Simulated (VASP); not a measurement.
A run of VASP 6.6.1:

The input INCAR:

```
SYSTEM = AlN
PREC = Accurate
ENCUT = 600
EDIFF = 1E-6
ISMEAR = 0
SIGMA = 0.02
LREAL = .False.
LASPH = .True.
NELM = 120
ALGO = Normal
ISIF = 2
LWAVE = .False.
LCHARG = .False.
GGA = CA
NBANDS = 16
GGA_COMPAT = .False.
```

File KPOINTS:

```
Automatic mesh
0
Gamma
  6 6 4
  0 0 0
```

Contents of POSCAR:

```
AlN
1.0
    3.0887617565      0.0000000000      0.0000000000
   -1.5443808783      2.6749461474      0.0000000000
    0.0000000000      0.0000000000      4.9425017409
Al N
2 2
Direct
    0.6666666667      0.3333333333      0.4989842897
    0.3333333333      0.6666666667      0.9989842897
    0.6666666667      0.3333333333      0.8810157103
    0.3333333333      0.6666666667      0.3810157103
```

Potentials or basis: VASP PAW LDA potentials, release 64 (Al, N).

Command:

```console
$ cat potpaw_LDA.64/Al/POTCAR potpaw_LDA.64/N/POTCAR > POTCAR
$ mpirun -np 1 vasp_std > vasp.out
```

Hardware: 1 thread of Intel Xeon 8481C, with other jobs on the host.

**Question.** How long does it take, and how much memory?

**Answer.** Run time: 14 s on 1 thread of Intel Xeon 8481C (shared host), peak memory 0.15 GiB. Counts: scf iterations 12, k points 21.
